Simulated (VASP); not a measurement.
Wanted: the native input for a VASP 6.6.1 run.

```
Task                   : single point
Functional             : PBEsol
Potentials or basis    : VASP PAW PBE potentials, release 64 (Ta_pv, N)
Cutoff                 : 520 eV
k mesh                 : 12 × 12 × 12
Occupations            : gaussian, width 0.1 eV
Spin                   : no spin polarisation
Dipole correction      : no
Further INCAR settings : ALGO = Normal; EDIFF = 1e-06; NBANDS = 33
```

The structure of TaN lies in POSCAR:

```
TaN
1.0
    5.2307100775      0.0000000000      0.0000000000
   -2.6153550387      4.5299278069      0.0000000000
    0.0000000000      0.0000000000      2.8816243516
Ta N
3 3
Direct
    0.3333333333      0.6666666667      0.5000000000
    0.6666666667      0.3333333333      0.5000000000
    0.0000000000      0.0000000000      0.0000000000
    0.3920341981      0.0000000000      0.0000000000
    0.6079658019      0.6079658019      0.0000000000
    0.0000000000      0.3920341981      0.0000000000
```

This cell differs from its parent crystal: biaxial strain in the a-b plane: +1.0 %, then relaxed in part.

The input as run:

INCAR

```
SYSTEM = TaN
ALGO = Normal
EDIFF = 1E-6
ENCUT = 520
GGA = PS
ISIF = 2
ISMEAR = 0
LASPH = .TRUE.
LCHARG = .FALSE.
LREAL = .FALSE.
LWAVE = .FALSE.
NBANDS = 33
NELM = 60
PREC = Accurate
SIGMA = 0.1
```

KPOINTS

```
k-points
0
G
  12 12 12
  0 0 0
```

Potentials or basis: VASP PAW PBE potentials, release 64 (Ta_pv, N).

Launch:

```console
$ cat potpaw_PBE.64/Ta_pv/POTCAR potpaw_PBE.64/N/POTCAR > POTCAR
$ mpirun -np 1 vasp_std > vasp.out
```

It gave:

The pressure is -3.6 GPa, the largest force is 0.005 eV/Å and the band gap on the k mesh is zero (bands 24 and 25 overlap by 3.08 eV).

Caveat: the cell differs from its parent crystal (biaxial strain in the a-b plane: +1.0 %, then relaxed in part); the stress differs along the axes, from -6 to 1 GPa; the PAW data sets were made with another functional, which shifts forces and pressure a little; spin-orbit coupling is left out, which moves the levels of the heavy elements.

It took 2 min on 1 thread of Intel(R) Xeon(R) 6975P-C (Granite Rapids) (shared host), peak memory 0.35 GiB.
